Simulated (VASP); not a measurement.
# GaN (P3m1) in VASP: notebook

GaN is run at these levels: PBE; tasks: single point.

All numbers are computed with VASP 6.6.1; they aren't measurements. Logs are shortened: lines on timing, memory, paths and dates and some standing lists are left out, and cuts for length are marked.

### Step 1. The cell of the first run

Symmetry: P3m1, No. 156, trigonal system. Conventional cell: a = 3.218 Å, b = 3.218 Å, c = 10.986 Å, α = 90.00°, β = 90.00°, γ = 120.00°. Within 2.6 Å of Ga (site symmetry 3m) lie 4 N at 1.97 to 1.98 Å. Ga (site symmetry 3m) has 4 N at 1.97 to 1.98 Å within 2.6 Å. Within 2.6 Å of Ga (site symmetry 3m) lie 4 N at 1.97 to 2.48 Å. Ga (site symmetry 3m) has 4 N at 1.97 to 1.98 Å within 2.6 Å. Within 2.6 Å of N (site symmetry 3m) lie 4 Ga at 1.97 to 1.98 Å. Within 2.6 Å of N (site symmetry 3m) lie 4 Ga at 1.97 to 1.98 Å. Within 2.6 Å of N (site symmetry 3m) lie 4 Ga at 1.97 to 2.48 Å. N (site symmetry 3m) has 4 Ga at 1.97 to 1.98 Å within 2.6 Å.

### Step 2. Single point, PBE

Contents of INCAR:

```
SYSTEM = GaN
  PREC = Accurate
  ENCUT = 520
  EDIFF = 1E-7
  ISMEAR = 0
  SIGMA = 0.05
  LREAL = .False.
  LASPH = .True.
  NELM = 80
  ALGO = Normal
  ISIF = 2
  LWAVE = .False.
  LCHARG = .False.
  GGA = PE
  NBANDS = 46
```

Contents of KPOINTS:

```
Automatic mesh
0
Gamma
  10 10 3
  0 0 0
```

Contents of POSCAR:

```
GaN
1.0
   -3.2184289111      0.0000000000      0.0000000000
   -1.6092144555     -2.7872411973      0.0000000000
    0.0000000000      0.0000000000     10.9860608832
Ga N
4 4
Direct
    0.3333333333      0.3333333333      0.1487243188
    0.3333333333      0.3333333333      0.6259682097
    0.6666666667      0.6666666667      0.8645901552
    0.6666666667      0.6666666667      0.3873462643
    0.3333333333      0.3333333333      0.8057634630
    0.3333333333      0.3333333333      0.3285195721
    0.6666666667      0.6666666667      0.0898976266
    0.6666666667      0.6666666667      0.5671415175
```

Potentials or basis: VASP PAW PBE potentials, release 64 (Ga_d, N).

Started as:

```console
> cat potpaw_PBE.64/Ga_d/POTCAR potpaw_PBE.64/N/POTCAR > POTCAR
> mpirun -np 1 vasp_std > vasp.out
```

OUTCAR:

```text
SYSTEM = GaN
   PREC = Accurate
   ENCUT = 520
   EDIFF = 1E-7
   ISMEAR = 0
   LREAL = .False.
   LASPH = .True.
   NELM = 80
   ISIF = 2
   GGA = PE

 ion  position               nearest neighbor table
   1  0.333  0.333  0.149-   7 1.97   7 1.97   7 1.97   6 1.98
   2  0.333  0.333  0.626-   8 1.97   8 1.97   8 1.97   5 1.98
   3  0.667  0.667  0.865-   5 1.97   5 1.97   5 1.97
   4  0.667  0.667  0.387-   6 1.97   6 1.97   6 1.97   8 1.98
   5  0.333  0.333  0.806-   3 1.97   3 1.97   3 1.97   2 1.98
   6  0.333  0.333  0.329-   4 1.97   4 1.97   4 1.97   1 1.98
   7  0.667  0.667  0.090-   1 1.97   1 1.97   1 1.97
   8  0.667  0.667  0.567-   2 1.97   2 1.97   2 1.97   4 1.98

  LATTYP: Found a hexagonal cell.
 ALAT       =     3.2184289111
 C/A-ratio  =     3.4134856437

  Lattice vectors:

 A1 = (   1.6092144555,   2.7872411973,   0.0000000000)
 A2 = (  -3.2184289111,   0.0000000000,   0.0000000000)
 A3 = (   0.0000000000,   0.0000000000,  10.9860608832)

Analysis of symmetry for initial positions (statically):
=====================================================================
 Subroutine PRICEL returns:
 Original cell was already a primitive cell.

 Routine SETGRP: Setting up the symmetry group for a
 hexagonal supercell.

 Subroutine GETGRP returns: Found  6 space group operations
 (whereof  6 operations were pure point group operations)
 out of a pool of 24 trial point group operations.

The static configuration has the point symmetry C_3v.

Analysis of symmetry for dynamics (positions and initial velocities):
=====================================================================
 Subroutine PRICEL returns:
 Original cell was already a primitive cell.

 Routine SETGRP: Setting up the symmetry group for a
 hexagonal supercell.

 Subroutine GETGRP returns: Found  6 space group operations
 (whereof  6 operations were pure point group operations)
 out of a pool of 24 trial point group operations.

The dynamic configuration has the point symmetry C_3v.

 Subroutine INISYM returns: Found  6 space group operations
 (whereof  6 operations are pure point group operations),
 and found     1 'primitive' translations

----------------------------------------------------------------------------------------

                                     Primitive cell

  volume of cell :      98.5509

  direct lattice vectors                    reciprocal lattice vectors
    -3.218428911  0.000000000  0.000000000    -0.310710607  0.179388852  0.000000000
    -1.609214456 -2.787241197  0.000000000     0.000000000 -0.358777705  0.000000000
     0.000000000  0.000000000 10.986060883     0.000000000  0.000000000  0.091024436

  length of vectors
     3.218428911  3.218428911 10.986060883     0.358777705  0.358777705  0.091024436

  position of ions in fractional coordinates (direct lattice)
     0.333333333  0.333333333  0.148724319
     0.333333333  0.333333333  0.625968210
     0.666666667  0.666666667  0.864590155
     0.666666667  0.666666667  0.387346264
     0.333333333  0.333333333  0.805763463
     0.333333333  0.333333333  0.328519572
     0.666666667  0.666666667  0.089897627
     0.666666667  0.666666667  0.567141517

  ion indices of the primitive-cell ions
   primitive index   ion index
                 1           1
                 2           2
                 3           3
                 4           4
                 5           5
                 6           6
                 7           7
                 8           8

----------------------------------------------------------------------------------------

 KPOINTS: Automatic mesh

Automatic generation of k-mesh.
 Grid dimensions read from file:
 generate k-points for:   10   10    3

 Generating k-lattice:

  Cartesian coordinates                     Fractional coordinates (reciprocal lattice)
    -0.031071061  0.017938885  0.000000000     0.100000000 -0.000000000  0.000000000
     0.000000000 -0.035877770  0.000000000     0.000000000  0.100000000  0.000000000
     0.000000000  0.000000000  0.030341479     0.000000000  0.000000000  0.333333333

  Length of vectors
     0.035877770  0.035877770  0.030341479

  Shift w.r.t. Gamma in fractional coordinates (k-lattice)
     0.000000000  0.000000000  0.000000000

 Subroutine IBZKPT returns following result:
 ===========================================

 Found     36 irreducible k-points:

 Following reciprocal coordinates:
            Coordinates               Weight
  0.000000  0.000000  0.000000      1.000000
  0.100000  0.000000  0.000000      6.000000
  0.200000  0.000000  0.000000      6.000000
  0.300000 -0.000000  0.000000      6.000000
  0.400000 -0.000000  0.000000      6.000000
  0.500000 -0.000000  0.000000      3.000000
[... 16 lines left out ...]
  0.400000  0.400000  0.333333      6.000000
  0.500000 -0.000000  0.333333      6.000000
 [... further k-points ...]
   k-points           NKPTS =     36   k-points in BZ     NKDIM =     36   number of bands    NBANDS=     46
   number of dos      NEDOS =    301   number of ions     NIONS =      8
   total plane-waves  NPLWV =  48384
   dimension x,y,z NGX =    24 NGY =   24 NGZ =   84
   dimension x,y,z NGXF=    48 NGYF=   48 NGZF=  168
   ions per type =               4   4
   NGX,Y,Z   is equivalent  to a cutoff of  12.40, 12.40, 12.71 a.u.
   NGXF,Y,Z  is equivalent  to a cutoff of  24.79, 24.79, 25.42 a.u.
 SYSTEM =  GaN
   PREC   = accura    normal or accurate (medium, high low for compatibility)
   ISTART =      0    job   : 0-new  1-cont  2-samecut
   ICHARG =      2    charge: 1-file 2-atom 10-const
   ISPIN  =      1    spin polarized calculation?
   LNONCOLLINEAR =      F non collinear calculations
   LSORBIT =      F    spin-orbit coupling
   LASPH  =      T    aspherical Exc in radial PAW
   ENCUT  =  520.0 eV  38.22 Ry    6.18 a.u.   5.98  5.98 20.43*2*pi/ulx,y,z
   NELM   =     80;   NELMIN=  2; NELMDL= -5     # of ELM steps
   EDIFF  = 0.1E-06   stopping-criterion for ELM
   LREAL  =      F    real-space projection
   EDIFFG = 0.1E-05   stopping-criterion for IOM
   NSW    =      0    number of steps for IOM
   IBRION =     -1    ionic relax: 0-MD 1-quasi-New 2-CG
   NFREE  =      0    steps in history (QN), initial steepest desc. (CG)
   ISIF   =      2    stress and relaxation
   ISYM   =      2    0-nonsym 1-usesym 2-fastsym
   POTIM  = 0.5000    time-step for ionic-motion
   TEBEG  =    0.0;   TEEND  =   0.0 temperature during run
   PSTRESS=    0.0 pullay stress
   NELECT =      72.0000    total number of electrons
   NUPDOWN=      -1.0000    fix difference up-down
   EMIN   =  10.00;   EMAX   =-10.00  energy-range for DOS
   EFERMI =   0.00;   METHOD = LEGACY
   ISMEAR =     0;   SIGMA  =   0.05  broadening in eV -4-tet -1-fermi 0-gaus
   EFERMI_NEDOS =   21; number of points for ismear=-14 and -15
   IALGO  =     38    algorithm
   IMIX   =      4    mixing-type and parameters
     AMIX     =   0.40;   BMIX     =  1.00
     AMIX_MAG =   1.60;   BMIX_MAG =  1.00
  volume/ion in A,a.u.               =      12.32        83.13
  Fermi-wavevector in a.u.,A,eV,Ry     =   1.474457  2.786320 29.579393  2.174024
  Thomas-Fermi vector in A             =   2.589226
   LORBIT       =      0    0 simple, 1 ext, 2 COOP (PROOUT), +10 PAW based schemes
   GGA     = PE    functional components
   LHFCALC =     F    Hartree Fock is set to
   AEXX    =    0.0000 exact exchange contribution
   IVDW    =     0    specifies the selected vdW correction
   LEPSILON=     F    determine dielectric tensor
   LRPA    =     F    only Hartree local field effects (RPA)
 non-spin polarized calculation
 Gauss-broadening in eV      SIGMA  =   0.05
  energy-cutoff  :      520.00
  volume of cell :       98.55
 maximum number of plane-waves:      2685
   NGX = 11   NGY = 11   NGZ = 41

 number of electron      71.9999930 magnetization

 Free energy of the ion-electron system (eV)
  ---------------------------------------------------
  ext. energy  EPLUGINS =         0.00000000
  ---------------------------------------------------
  free energy    TOTEN  =       -47.88975301 eV

  energy without entropy =      -47.88975301  energy(sigma->0) =      -47.88975301

 E-fermi :   5.3852     XC(G=0): -11.2533

 val. band max:        5.1369931648   @ k =   0.0000   0.0000   0.0000
 cond. band min:       5.6984838125   @ k =   0.0000   0.0000   0.0000
 fundamental gap:      0.5614906477
 Fermi energy:         5.3852346526

 k-point     1 :       0.0000    0.0000    0.0000
  band No.  band energies     occupation
      1     -11.4710      2.00000
      2     -10.9713      2.00000
      3     -10.4771      2.00000
      4      -9.5758      2.00000
      5      -9.5332      2.00000
      6      -9.5332      2.00000
[... 38 lines left out ...]
     45      13.9867      0.00000
     46      14.5861      0.00000

 k-point     2 :       0.1000    0.0000    0.0000
  band No.  band energies     occupation
      1     -11.3984      2.00000
      2     -10.9191      2.00000
      3     -10.4268      2.00000
      4      -9.5613      2.00000
      5      -9.5184      2.00000
      6      -9.4945      2.00000
[... 38 lines left out ...]
     45      14.0859      0.00000
     46      14.2356      0.00000

 k-point     3 :       0.2000    0.0000    0.0000
  band No.  band energies     occupation
      1     -11.2252      2.00000
      2     -10.7942      2.00000
      3     -10.3059      2.00000
      4      -9.5299      2.00000
      5      -9.4827      2.00000
      6      -9.4069      2.00000
[... 1018 lines left out ...]
     45      13.5715      0.00000
     46      14.2961      0.00000

 k-point    24 :       0.5000   -0.0000    0.3333
  band No.  band energies     occupation
      1     -10.9381      2.00000
      2     -10.5661      2.00000
      3     -10.0862      2.00000
      4      -9.4811      2.00000
      5      -9.4291      2.00000
      6      -9.3912      2.00000
[... 38 lines left out ...]
     45      13.6210      0.00000
     46      14.3319      0.00000

 [... further k-points ...]

------------------------ aborting loop because EDIFF is reached ----------------------------------------

  FORCE on cell =-STRESS in cart. coord.  units (eV):
  Direction    XX          YY          ZZ          XY          YZ          ZX
  --------------------------------------------------------------------------------------
  -------------------------------------------------------------------------------------
  Total       -0.4619982     -0.4619982     -5.0598293      0.0000000      0.0000000     -0.0000000
  in kB       -7.5108723     -7.5108723    -82.2594833      0.0000000      0.0000000     -0.0000000
  external PRESSURE =     -32.4270760 kB  Pullay stress =       0.0000000 kB

 VOLUME and BASIS-vectors are now :
 -----------------------------------------------------------------------------
  energy-cutoff  :      520.00
  volume of cell :       98.55
      direct lattice vectors                 reciprocal lattice vectors
    -3.218428911  0.000000000  0.000000000    -0.310710607  0.179388852  0.000000000
    -1.609214456 -2.787241197  0.000000000     0.000000000 -0.358777705  0.000000000
     0.000000000  0.000000000 10.986060883     0.000000000  0.000000000  0.091024436

 POSITION                                       TOTAL-FORCE (eV/Angst)
 -----------------------------------------------------------------------------------
     -1.60921     -0.92908      1.63389        -0.000000     -0.000000     -1.179361
     -1.60921     -0.92908      6.87692         0.000000      0.000000     -0.508990
     -3.21843     -1.85816      9.49844        -0.000000     -0.000000      1.752912
     -3.21843     -1.85816      4.25541         0.000000      0.000000     -0.516025
     -1.60921     -0.92908      8.85217        -0.000000     -0.000000      0.637676
     -1.60921     -0.92908      3.60914         0.000000     -0.000000      0.548649
     -3.21843     -1.85816      0.98762        -0.000000     -0.000000     -1.222761
     -3.21843     -1.85816      6.23065        -0.000000     -0.000000      0.487899
 -----------------------------------------------------------------------------------
    total drift:                               -0.000001     -0.000001      0.002051

  FREE ENERGIE OF THE ION-ELECTRON SYSTEM (eV)
  ---------------------------------------------------
  free  energy   TOTEN  =       -47.8897530078 eV

  energy  without entropy=      -47.8897530078  energy(sigma->0) =      -47.88975301
```

Run time: 3.9 min. Hardware: 1 thread of Intel Xeon 8259CL, shared host; peak memory 0.27 GiB.

What came out:

| Item | Value |
| --- | --- |
| Free energy | -47.8898 eV |
| Pressure | -3.2 GPa |
| Largest force | 1.753 eV/Å |
| Band gap on the k mesh | 0.56 eV, direct |

Forces in eV/Å, atoms in the order of the input:
```
Ga   0.000  0.000 -1.179
Ga   0.000  0.000 -0.509
Ga   0.000  0.000  1.753
Ga   0.000  0.000 -0.516
N    0.000  0.000  0.638
N    0.000  0.000  0.549
N    0.000  0.000 -1.223
N    0.000  0.000  0.488
```

Levels at points of the mesh, in eV from the valence-band top:
| k point | band 34 | band 35 | band 36 | band 37 | band 38 | band 39 |
| --- | --- | --- | --- | --- | --- | --- |
| (0.00, 0.00, 0.00) | -0.61 | 0.00 | 0.00 | 0.56 | 2.89 | 3.36 |
| (0.50, 0.00, 0.00) | -2.15 | -1.62 | -1.21 | 2.83 | 3.43 | 4.37 |

Caveat: forces of over 1 eV/Å act on the atoms, so gaps and moduli don't describe the material at rest. PBE gaps usually lie below the measured ones, often by a third to a half.

### Step 3. Single point, PBE

This run uses another cell than the first one, of 12.60 Å³/atom, 1.023 times its volume.

Contents of INCAR:

```
PREC     = Accurate       # precision mode
ENCUT    = 520            # plane-wave cutoff, eV
EDIFF    = 1E-6           # SCF threshold, eV
ISMEAR   = 0              # smearing method
SIGMA    = 0.05           # smearing width, eV
LREAL    = F              # projectors in reciprocal space
LASPH    = T              # aspherical terms in the spheres
NELM     = 80             # most SCF steps
ALGO     = Normal         # electronic algorithm
ISIF     = 2              # what is computed and relaxed
LWAVE    = F              # write WAVECAR
LCHARG   = F              # write CHGCAR
GGA      = PE             # functional
NBANDS   = 46             # bands
```

Contents of KPOINTS:

```
regular mesh
0
Gamma
  10 10 3
```

Contents of POSCAR:

```
GaN
1.0
   -3.2184289111      0.0000000000      0.0000000000
   -1.6092144555     -2.7872411973      0.0000000000
    0.0000000000      0.0000000000     11.2360608832
Ga N
4 4
Direct
    0.3333333333      0.3333333333      0.1454152339
    0.3333333333      0.3333333333      0.6120405482
    0.6666666667      0.6666666667      0.8453532054
    0.6666666667      0.6666666667      0.3787278911
    0.3333333333      0.3333333333      0.7878353948
    0.3333333333      0.3333333333      0.3212100804
    0.6666666667      0.6666666667      0.0878974233
    0.6666666667      0.6666666667      0.5545227376
```

Potentials or basis: VASP PAW PBE potentials, release 64 (Ga_d, N).

Started as:

```console
> cat potpaw_PBE.64/Ga_d/POTCAR potpaw_PBE.64/N/POTCAR > POTCAR
> mpirun -np 1 vasp_std > vasp.out
```

Wall time 1.7 min (1 thread of Intel Xeon 6975P-C (Granite Rapids), shared host); peak memory 0.27 GiB.

It converged, with:

| Item | Value |
| --- | --- |
| Free energy | -47.3646 eV |
| Pressure | -3.1 GPa |
| Largest force | 1.551 eV/Å |
| Band gap on the k mesh | zero (filled and empty bands touch) |

Forces in eV/Å, atoms in the order of the input:
```
Ga   0.000  0.000 -1.551
Ga   0.000  0.000 -0.702
Ga   0.000  0.000  1.547
Ga   0.000  0.000 -0.702
N    0.000  0.000  0.820
N    0.000  0.000  0.753
N    0.000  0.000 -0.827
N    0.000  0.000  0.663
```

Stress tensor (GPa, compression positive):
```
-0.70  0.00  0.00
 0.00 -0.70  0.00
 0.00  0.00 -7.92
```

Levels at points of the mesh, in eV from the Fermi level:
| k point | band 32 | band 33 | band 34 | band 35 | band 36 | band 37 | band 38 | band 39 | band 40 | band 41 |
| --- | --- | --- | --- | --- | --- | --- | --- | --- | --- | --- |
| (0.00, 0.00, 0.00) | -1.15 | -1.15 | -0.88 | -0.07 | -0.03 | -0.03 | 2.39 | 3.01 | 3.65 | 4.93 |
| (0.50, 0.00, 0.00) | -3.15 | -2.64 | -2.43 | -1.50 | -1.28 | 1.94 | 2.93 | 3.87 | 4.08 | 4.80 |

Caveat: forces of over 1 eV/Å act on the atoms, so gaps and moduli don't describe the material at rest.
